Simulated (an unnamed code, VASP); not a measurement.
## Two plane-wave programs on Al2GaN3

```
CELL_PARAMETERS angstrom
-1.46350 1.46350 6.21722
1.46350 -1.46350 6.21722
1.46350 1.46350 -6.21722
ATOMIC_POSITIONS crystal
Al 0.83226 0.83226 0.00000
Al 0.16774 0.16774 0.00000
Ga 0.50000 0.50000 0.00000
N 0.66960 0.66960 0.00000
N 0.33040 0.33040 0.00000
N 0.00000 0.00000 0.00000
```

Alike in both runs: functional PBE; k mesh 8 × 8 × 8; occupations gaussian, width 0.1 eV; no spin polarisation.

The unnamed code relaxed the structure, and its values are those at the end. VASP's run is a single point on that final structure, the one shown.

```csv
,VASP,unnamed code
version,VASP 6.6.1,unnamed code
potentials or method,"VASP PAW PBE potentials, release 64 (Al, Ga_d, N), cutoff 520 eV","scalar-relativistic, plane waves, PAW"
valence electrons in the cell,34,34
```

|  | VASP | unnamed code | unnamed code less VASP |
| --- | --- | --- | --- |
| gap on the k mesh at the Fermi level (eV) | 2.53 | 2.55 | +0.014 |
| least direct gap on the mesh (eV) | 3.29 | 3.30 | +0.010 |
| pressure (GPa) | 0.2 | 0.0 | -0.17 |
| rms of the force components (eV/Å) | 0.009 | 0.002 | -0.0070 |

The functional is the same, so the differences come from potentials, cutoffs and numerics.

Time and hardware:

|  | unnamed code | VASP |
| --- | --- | --- |
| wall time | 28 s | not given |
| run on | 1 thread | 1 core |
| processor | Intel Xeon 6975P-C (Granite Rapids) | Intel Xeon 6975P-C (Granite Rapids) |
| launch command | `dft run input.yaml --threads 1 --pin off --max-ram 2560MiB --backend cpu --events-out ev --progress --plain --runs-dir out` | `mpirun -np 1 vasp_std > vasp.out` |

Each time is that of a single run on a host shared with other jobs, which can slow it. The unnamed code's time covers its whole relaxation, of 9 steps. The unnamed code was a development build. These times show the scale of the cost.
